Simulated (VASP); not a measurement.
# Cu12N in VASP: single point with PBE

Aim: the single point of Cu12N with PBE.

Program: VASP 6.6.1. These are calculated values, not measurements. Logs are shortened: lines on timing, memory, paths and dates and some standing lists are left out, and cuts for length are marked.

## 1. The cell of the first run

The cell holds a slab with vacuum, 13 atoms: a = 5.132 Å, b = 5.132 Å, c = 19.028 Å, α = 90.00°, β = 90.00°, γ = 90.00°.

## 2. Single point, PBE

File INCAR:

```
ALGO     = Normal         # electronic algorithm
DIPOL    = 0.5 0.5 0.317
EDIFF    = 1E-6           # SCF threshold, eV
ENCUT    = 520            # plane-wave cutoff, eV
GGA      = PE             # functional
IDIPOL   = 3            
ISIF     = 2              # what is computed and relaxed
ISMEAR   = 0              # smearing method
LASPH    = T              # aspherical terms in the spheres
LCHARG   = F              # write CHGCAR
LDIPOL   = T            
LREAL    = F              # projectors in reciprocal space
LWAVE    = F              # write WAVECAR
NBANDS   = 80             # bands
NELM     = 80             # most SCF steps
PREC     = Accurate       # precision mode
SIGMA    = 0.1            # smearing width, eV
```

File KPOINTS:

```
k-points
0
Gamma
  5 5 1
```

File POSCAR:

```
Cu12N
1.0
    5.1319544695      0.0000000000      0.0000000000
    0.0000000000      5.1319544695      0.0000000000
    0.0000000000      0.0000000000     19.0279314499
Cu N
12 1
Direct
    0.2500000000      0.2500000000      0.2102172803
    0.2500000000      0.7500000000      0.2102172803
    0.7500000000      0.2500000000      0.2102172803
    0.7500000000      0.7500000000      0.2102172803
    0.0000000000      0.0000000000      0.3029241295
    0.0000000000      0.5000000000      0.3029241295
    0.5000000000      0.0000000000      0.3029241295
    0.5000000000      0.5000000000      0.3029241295
    0.2500000000      0.2500000000      0.3956253190
    0.2500000000      0.7500000000      0.3956253190
    0.7500000000      0.2500000000      0.3956253190
    0.7500000000      0.7500000000      0.3956253190
    0.2500000000      0.3333333333      0.4812914434
```

Potentials or basis: VASP PAW PBE potentials, release 64 (Cu, N).

Command:

```console
cat potpaw_PBE.64/Cu/POTCAR potpaw_PBE.64/N/POTCAR > POTCAR
mpirun -np 1 vasp_std > vasp.out
```

OUTCAR:

```text
EDIFF = 1E-6
   ENCUT = 520
   GGA = PE
   ISIF = 2
   ISMEAR = 0
   LASPH = T
   LREAL = F
   NELM = 80
   PREC = Accurate

 ion  position               nearest neighbor table
   1  0.250  0.250  0.210-   5 2.53   6 2.53   7 2.53   8 2.53   2 2.57   3 2.57   2 2.57   3 2.57

   2  0.250  0.750  0.210-   5 2.53   6 2.53   7 2.53   8 2.53   1 2.57   4 2.57   1 2.57   4 2.57

   3  0.750  0.250  0.210-   5 2.53   6 2.53   7 2.53   8 2.53   1 2.57   4 2.57   4 2.57   1 2.57

   4  0.750  0.750  0.210-   5 2.53   6 2.53   7 2.53   8 2.53   2 2.57   3 2.57   3 2.57   2 2.57

   5  0.000  0.000  0.303-   9 2.53  10 2.53  11 2.53  12 2.53   1 2.53   2 2.53   3 2.53   4 2.53
                             6 2.57   7 2.57   6 2.57   7 2.57
   6  0.000  0.500  0.303-   9 2.53  10 2.53  11 2.53  12 2.53   1 2.53   2 2.53   3 2.53   4 2.53
                             5 2.57   8 2.57   5 2.57   8 2.57
   7  0.500  0.000  0.303-   9 2.53  10 2.53  11 2.53  12 2.53   1 2.53   2 2.53   3 2.53   4 2.53
                             5 2.57   8 2.57   8 2.57   5 2.57
   8  0.500  0.500  0.303-   9 2.53  10 2.53  11 2.53  12 2.53   1 2.53   2 2.53   3 2.53   4 2.53
                             6 2.57   7 2.57   7 2.57   6 2.57
   9  0.250  0.250  0.396-  13 1.69   6 2.53   7 2.53   8 2.53   5 2.53  11 2.57  10 2.57  10 2.57
                            11 2.57
  10  0.250  0.750  0.396-   5 2.53   6 2.53   7 2.53   8 2.53   9 2.57  12 2.57   9 2.57  12 2.57

  11  0.750  0.250  0.396-   5 2.53   6 2.53   7 2.53   8 2.53   9 2.57  12 2.57  12 2.57   9 2.57

  12  0.750  0.750  0.396-   5 2.53   6 2.53   7 2.53   8 2.53  10 2.57  11 2.57  11 2.57  10 2.57

  13  0.250  0.333  0.481-   9 1.69

  LATTYP: Found a simple tetragonal cell.
 ALAT       =     5.1319544695
 C/A-ratio  =     3.7077358272

  Lattice vectors:

 A1 = (   5.1319544695,   0.0000000000,   0.0000000000)
 A2 = (   0.0000000000,   5.1319544695,   0.0000000000)
 A3 = (   0.0000000000,   0.0000000000,  19.0279314499)

Analysis of symmetry for initial positions (statically):
=====================================================================
 Subroutine PRICEL returns:
 Original cell was already a primitive cell.

 Routine SETGRP: Setting up the symmetry group for a
 simple tetragonal supercell.

 Subroutine GETGRP returns: Found  2 space group operations
 (whereof  1 operations were pure point group operations)
 out of a pool of 16 trial point group operations.

The static configuration has the point symmetry C_1 .
 The point group associated with its full space group is C_1h.

Analysis of symmetry for dynamics (positions and initial velocities):
=====================================================================
 Subroutine PRICEL returns:
 Original cell was already a primitive cell.

 Routine SETGRP: Setting up the symmetry group for a
 simple tetragonal supercell.

 Subroutine GETGRP returns: Found  2 space group operations
 (whereof  1 operations were pure point group operations)
 out of a pool of 16 trial point group operations.

The dynamic configuration has the point symmetry C_1 .
 The point group associated with its full space group is C_1h.

 Subroutine INISYM returns: Found  2 space group operations
 (whereof  1 operations are pure point group operations),
 and found     1 'primitive' translations

----------------------------------------------------------------------------------------

                                     Primitive cell

  volume of cell :     501.1378

  direct lattice vectors                    reciprocal lattice vectors
     5.131954470  0.000000000  0.000000000     0.194857535  0.000000000  0.000000000
     0.000000000  5.131954470  0.000000000     0.000000000  0.194857535  0.000000000
     0.000000000  0.000000000 19.027931450     0.000000000  0.000000000  0.052554320

  length of vectors
     5.131954470  5.131954470 19.027931450     0.194857535  0.194857535  0.052554320

  position of ions in fractional coordinates (direct lattice)
     0.250000000  0.250000000  0.210217280
     0.250000000  0.750000000  0.210217280
     0.750000000  0.250000000  0.210217280
     0.750000000  0.750000000  0.210217280
     0.000000000  0.000000000  0.302924129
     0.000000000  0.500000000  0.302924129
     0.500000000  0.000000000  0.302924129
     0.500000000  0.500000000  0.302924129
     0.250000000  0.250000000  0.395625319
     0.250000000  0.750000000  0.395625319
     0.750000000  0.250000000  0.395625319
     0.750000000  0.750000000  0.395625319
     0.250000000  0.333333333  0.481291443

  ion indices of the primitive-cell ions
   primitive index   ion index
                 1           1
                 2           2
                 3           3
                 4           4
                 5           5
                 6           6
                 7           7
                 8           8
                 9           9
                10          10
                11          11
                12          12
                13          13

----------------------------------------------------------------------------------------

 KPOINTS: k-points

Automatic generation of k-mesh.
 Grid dimensions read from file:
 generate k-points for:    5    5    1

 Generating k-lattice:

  Cartesian coordinates                     Fractional coordinates (reciprocal lattice)
     0.038971507  0.000000000  0.000000000     0.200000000  0.000000000  0.000000000
     0.000000000  0.038971507  0.000000000     0.000000000  0.200000000  0.000000000
     0.000000000  0.000000000  0.052554320     0.000000000  0.000000000  1.000000000

  Length of vectors
     0.038971507  0.038971507  0.052554320

  Shift w.r.t. Gamma in fractional coordinates (k-lattice)
     0.000000000  0.000000000  0.000000000

 Subroutine IBZKPT returns following result:
 ===========================================

 Found      9 irreducible k-points:

 Following reciprocal coordinates:
            Coordinates               Weight
  0.000000  0.000000  0.000000      1.000000
  0.200000  0.000000  0.000000      2.000000
  0.000000  0.200000  0.000000      2.000000
  0.400000  0.000000  0.000000      2.000000
  0.000000  0.400000  0.000000      2.000000
  0.200000  0.200000  0.000000      4.000000
  0.400000  0.200000  0.000000      4.000000
 -0.200000  0.400000  0.000000      4.000000
  0.400000  0.400000  0.000000      4.000000
   k-points           NKPTS =      9   k-points in BZ     NKDIM =      9   number of bands    NBANDS=     80
   number of dos      NEDOS =    301   number of ions     NIONS =     13
   total plane-waves  NPLWV = 230400
   dimension x,y,z NGX =    40 NGY =   40 NGZ =  144
   dimension x,y,z NGXF=    80 NGYF=   80 NGZF=  288
   ions per type =              12   1
   NGX,Y,Z   is equivalent  to a cutoff of  12.96, 12.96, 12.58 a.u.
   NGXF,Y,Z  is equivalent  to a cutoff of  25.92, 25.92, 25.16 a.u.
 SYSTEM =  unknown system
   PREC   = accura    normal or accurate (medium, high low for compatibility)
   ISTART =      0    job   : 0-new  1-cont  2-samecut
   ICHARG =      2    charge: 1-file 2-atom 10-const
   ISPIN  =      1    spin polarized calculation?
   LNONCOLLINEAR =      F non collinear calculations
   LSORBIT =      F    spin-orbit coupling
   LASPH  =      T    aspherical Exc in radial PAW
   ENCUT  =  520.0 eV  38.22 Ry    6.18 a.u.   9.54  9.54 35.38*2*pi/ulx,y,z
   NELM   =     80;   NELMIN=  2; NELMDL= -5     # of ELM steps
   EDIFF  = 0.1E-05   stopping-criterion for ELM
   LREAL  =      F    real-space projection
   EDIFFG = 0.1E-04   stopping-criterion for IOM
   NSW    =      0    number of steps for IOM
   IBRION =     -1    ionic relax: 0-MD 1-quasi-New 2-CG
   NFREE  =      0    steps in history (QN), initial steepest desc. (CG)
   ISIF   =      2    stress and relaxation
   ISYM   =      2    0-nonsym 1-usesym 2-fastsym
   POTIM  = 0.5000    time-step for ionic-motion
   TEBEG  =    0.0;   TEEND  =   0.0 temperature during run
   PSTRESS=    0.0 pullay stress
   NELECT =     137.0000    total number of electrons
   NUPDOWN=      -1.0000    fix difference up-down
   EMIN   =  10.00;   EMAX   =-10.00  energy-range for DOS
   EFERMI =   0.00;   METHOD = LEGACY
   ISMEAR =     0;   SIGMA  =   0.10  broadening in eV -4-tet -1-fermi 0-gaus
   EFERMI_NEDOS =   21; number of points for ismear=-14 and -15
   IALGO  =     38    algorithm
   IMIX   =      4    mixing-type and parameters
     AMIX     =   0.40;   BMIX     =  1.00
     AMIX_MAG =   1.60;   BMIX_MAG =  1.00
  volume/ion in A,a.u.               =      38.55       260.14
  Fermi-wavevector in a.u.,A,eV,Ry     =   1.062501  2.007836 15.359727  1.128908
  Thomas-Fermi vector in A             =   2.197954
   LORBIT       =      0    0 simple, 1 ext, 2 COOP (PROOUT), +10 PAW based schemes
   GGA     = PE    functional components
   LHFCALC =     F    Hartree Fock is set to
   AEXX    =    0.0000 exact exchange contribution
   IVDW    =     0    specifies the selected vdW correction
   LEPSILON=     F    determine dielectric tensor
   LRPA    =     F    only Hartree local field effects (RPA)
 non-spin polarized calculation
 Gauss-broadening in eV      SIGMA  =   0.10
  energy-cutoff  :      520.00
  volume of cell :      501.14
 maximum number of plane-waves:     13595
 NGX is ok and might be reduce to    40

 dipolmoment           0.000000      0.000000     -0.252915 electrons x Angstroem

 number of electron     136.9999785 magnetization

 dipolmoment           0.000000      0.000000      0.249695 electrons x Angstroem

 Free energy of the ion-electron system (eV)
  ---------------------------------------------------
  ext. energy  EPLUGINS =         0.00000000
  ---------------------------------------------------
  free energy    TOTEN  =       -44.72629803 eV

  energy without entropy =      -44.70183395  energy(sigma->0) =      -44.71406599

 E-fermi :  -1.4659     XC(G=0):  -4.8064

 val. band max:       -1.5155991276   @ k =   0.0000   0.4000   0.0000
 cond. band min:      -1.3503199418   @ k =   0.2000   0.2000   0.0000
 fundamental gap:      0.1652791858
 Fermi energy:        -1.4659213978

 k-point     1 :       0.0000    0.0000    0.0000
  band No.  band energies     occupation
      1     -14.5697      2.00000
      2      -9.8442      2.00000
      3      -7.2825      2.00000
      4      -6.4829      2.00000
      5      -6.4745      2.00000
      6      -6.3680      2.00000
[... 72 lines left out ...]
     79       2.7295      0.00000
     80       2.9914      0.00000

 k-point     2 :       0.2000    0.0000    0.0000
  band No.  band energies     occupation
      1     -14.5650      2.00000
      2      -9.6161      2.00000
      3      -7.1014      2.00000
      4      -6.9131      2.00000
      5      -6.3636      2.00000
      6      -6.2877      2.00000
[... 573 lines left out ...]
 k-point     9 :       0.4000    0.4000    0.0000
  band No.  band energies     occupation
      1     -14.5460      2.00000
      2      -8.1147      2.00000
      3      -7.2314      2.00000
      4      -7.2125      2.00000
      5      -6.5644      2.00000
      6      -6.0818      2.00000
[... 72 lines left out ...]
     79       4.2348      0.00000
     80       4.3368      0.00000

------------------------ aborting loop because EDIFF is reached ----------------------------------------

 vacuum level on the upper side and lower side of the slab       (xc-potential included)         0.652        -0.998

  FORCE on cell =-STRESS in cart. coord.  units (eV):
  Direction    XX          YY          ZZ          XY          YZ          ZX
  --------------------------------------------------------------------------------------
  -------------------------------------------------------------------------------------
  Total       -4.1170213     -4.1307208      1.5544361      0.0000000      1.3404483      0.0000000
  in kB      -13.1624437    -13.2062421      4.9696555      0.0000000      4.2855197      0.0000000
  external PRESSURE =      -7.1330101 kB  Pullay stress =       0.0000000 kB

 VOLUME and BASIS-vectors are now :
 -----------------------------------------------------------------------------
  energy-cutoff  :      520.00
  volume of cell :      501.14
      direct lattice vectors                 reciprocal lattice vectors
     5.131954470  0.000000000  0.000000000     0.194857535  0.000000000  0.000000000
     0.000000000  5.131954470  0.000000000     0.000000000  0.194857535  0.000000000
     0.000000000  0.000000000 19.027931450     0.000000000  0.000000000  0.052554320

 POSITION                                       TOTAL-FORCE (eV/Angst)
 -----------------------------------------------------------------------------------
      1.28299      1.28299      4.00000         0.000000     -0.000191      0.006284
      1.28299      3.84897      4.00000         0.000000      0.002207     -0.035821
      3.84897      1.28299      4.00000         0.000000     -0.027824     -0.029300
      3.84897      3.84897      4.00000         0.000000      0.025284      0.000435
      0.00000      0.00000      5.76402        -0.023780     -0.027624     -0.150995
      0.00000      2.56598      5.76402        -0.041353      0.025770     -0.192541
      2.56598      0.00000      5.76402         0.023780     -0.027624     -0.150995
      2.56598      2.56598      5.76402         0.041353      0.025770     -0.192541
      1.28299      1.28299      7.52793         0.000000     -0.568770     -0.440043
      1.28299      3.84897      7.52793         0.000000     -0.263738      0.625754
      3.84897      1.28299      7.52793         0.000000      0.013573      0.417249
      3.84897      3.84897      7.52793         0.000000      0.005833     -0.001486
      1.28299      1.71065      9.15798         0.000000      0.817335      0.143999
 -----------------------------------------------------------------------------------
    total drift:                               -0.000000     -0.000053     -0.000260

  FREE ENERGIE OF THE ION-ELECTRON SYSTEM (eV)
  ---------------------------------------------------
  free  energy   TOTEN  =       -44.7262980328 eV

  energy  without entropy=      -44.7018339461  energy(sigma->0) =      -44.71406599

 vacuum level on the upper side and lower side of the slab         4.609         2.912
```

It took 13 min on 1 thread of Intel Xeon Platinum 8488C (Sapphire Rapids), shared host; peak memory 0.66 GiB.

What came out:

```yaml
Free_energy: -44.7263 eV
Largest_force: 0.830 eV/Å
Band_gap_on_the_k_mesh: zero (an odd number of electrons rules out a gap without spin polarisation)
```

Forces in eV/Å, atoms in the order of the input:
```
Cu   0.000  0.000  0.006
Cu   0.000  0.002 -0.036
Cu   0.000 -0.028 -0.029
Cu   0.000  0.025  0.000
Cu  -0.024 -0.028 -0.151
Cu  -0.041  0.026 -0.193
Cu   0.024 -0.028 -0.151
Cu   0.041  0.026 -0.193
Cu   0.000 -0.569 -0.440
Cu   0.000 -0.264  0.626
Cu   0.000  0.014  0.417
Cu   0.000  0.006 -0.001
N    0.000  0.817  0.144
```

The gap in the log of VASP goes by the Fermi energy; the results here count the filled bands.